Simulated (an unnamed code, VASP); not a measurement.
# K2YVC6N6 in VASP and in the unnamed code

Contents of INCAR:

```
SYSTEM = K2YVC6N6
ALGO = Normal
EDIFF = 1E-7
ENCUT = 520
GGA = PE
ISIF = 2
ISMEAR = 0
ISPIN = 2
LASPH = .TRUE.
LCHARG = .TRUE.
LELF = .TRUE.
LMAXMIX = 4
LORBIT = 11
LREAL = Auto
LVHAR = .TRUE.
LWAVE = .FALSE.
MAGMOM = 0 0 0 2 0 0 0 0 0 0 0 0 0 0 0 0
NBANDS = 66
NELM = 150
PREC = Accurate
SIGMA = 0.1
```

KPOINTS

```
k-points
0
G
  4 4 4
  0 0 0
```

Contents of POSCAR:

```
K2YVC6N6
1.0
    0.0000000000      5.2835000000      5.2835000000
    5.2835000000      0.0000000000      5.2835000000
    5.2835000000      5.2835000000      0.0000000000
K Y V C N
2 1 1 6 6
Direct
    0.2500000000      0.2500000000      0.2500000000
    0.7500000000      0.7500000000      0.7500000000
    0.0000000000      0.0000000000      0.0000000000
    0.5000000000      0.5000000000      0.5000000000
    0.8007002900      0.1992997100      0.1992997100
    0.1992997100      0.8007002900      0.1992997100
    0.1992997100      0.1992997100      0.8007002900
    0.1992997100      0.8007002900      0.8007002900
    0.8007002900      0.1992997100      0.8007002900
    0.8007002900      0.8007002900      0.1992997100
    0.6899782300      0.3100217700      0.3100217700
    0.3100217700      0.6899782300      0.3100217700
    0.3100217700      0.3100217700      0.6899782300
    0.3100217700      0.6899782300      0.6899782300
    0.6899782300      0.3100217700      0.6899782300
    0.6899782300      0.6899782300      0.3100217700
```

Input for the unnamed code:

```yaml
crystal:
  lattice:
    - [0.0, 5.2835, 5.2835]
    - [5.2835, 0.0, 5.2835]
    - [5.2835, 5.2835, 0.0]
  atoms:
    - { symbol: K, position: [0.25, 0.25, 0.25] }
    - { symbol: K, position: [0.75, 0.75, 0.75] }
    - { symbol: "Y", position: [0.0, 0.0, 0.0] }
    - { symbol: V, position: [0.5, 0.5, 0.5], spin: 2.0 }
    - { symbol: C, position: [0.80070029, 0.19929971, 0.19929971] }
    - { symbol: C, position: [0.19929971, 0.80070029, 0.19929971] }
    - { symbol: C, position: [0.19929971, 0.19929971, 0.80070029] }
    - { symbol: C, position: [0.19929971, 0.80070029, 0.80070029] }
    - { symbol: C, position: [0.80070029, 0.19929971, 0.80070029] }
    - { symbol: C, position: [0.80070029, 0.80070029, 0.19929971] }
    - { symbol: "N", position: [0.68997823, 0.31002177, 0.31002177] }
    - { symbol: "N", position: [0.31002177, 0.68997823, 0.31002177] }
    - { symbol: "N", position: [0.31002177, 0.31002177, 0.68997823] }
    - { symbol: "N", position: [0.31002177, 0.68997823, 0.68997823] }
    - { symbol: "N", position: [0.68997823, 0.31002177, 0.68997823] }
    - { symbol: "N", position: [0.68997823, 0.68997823, 0.31002177] }
basis:
  ecutwfc: 420
kpoints:
  mp_grid: { grid: [4, 4, 4] }
hamiltonian:
  xc: pbe
scf:
  occupations: { method: gaussian, width: 0.1 }
  lower_state_search: "off"
output:
  forces: true
  stress: true
  eigenvalues: true
  populations: true
magnetization:
  spin_polarized: true
```

Alike in both runs: task single point; functional PBE; k mesh 4 × 4 × 4; occupations gaussian, width 0.1 eV; collinear spin.

|  | VASP | unnamed code |
| --- | --- | --- |
| version | VASP 6.6.1 | unnamed code |
| potentials or method | VASP PAW PBE potentials, release 64 (K_sv, Y_sv, V_sv, C, N) | scalar-relativistic, plane waves, PAW |
| plane-wave cutoff (eV) | 520 | 420 |
| valence electrons in the cell | 96 | 96 |

The unnamed code gave:

| Property | Result |
| --- | --- |
| gap on the k mesh at the Fermi level (eV) | none |
| pressure (GPa) | 14.9 |
| rms of the force components (eV/Å) | 1.426 |
| net moment per atom (μB) | 0.12 |
| size of the moment on the site where the two differ most (μB) | 1.32 |

Question: Estimate VASP's values.

Answer: gap on the k mesh at the Fermi level (eV): none; pressure (GPa): 14.5; rms of the force components (eV/Å): 1.397; net moment per atom (μB): 0.00; size of the moment on the site where the two differ most (μB): 0.00.

The net moments are unlike, so the other rows may belong to different states. Site moments also hang on the region over which each program counts them. Atom by atom the forces differ by 0.417 eV/Å (rms over components). A gap of «none» marks a metal or a gap that the smearing closes.

Noted on VASP's run: the standard files for N, O and F lose accuracy on very short bonds.

Cost of the runs:

- unnamed code: 31 s of wall time on 1 thread of an Arm Neoverse V2, started by `dft run input.yaml --threads 1 --pin off --max-ram 2560MiB --backend cpu --events-out ev --progress --plain --runs-dir out`.

Each run was timed once on a host shared with other jobs, which can slow it. A time includes anything else that the run computed. The unnamed code was a development build. These times show the scale of the cost.
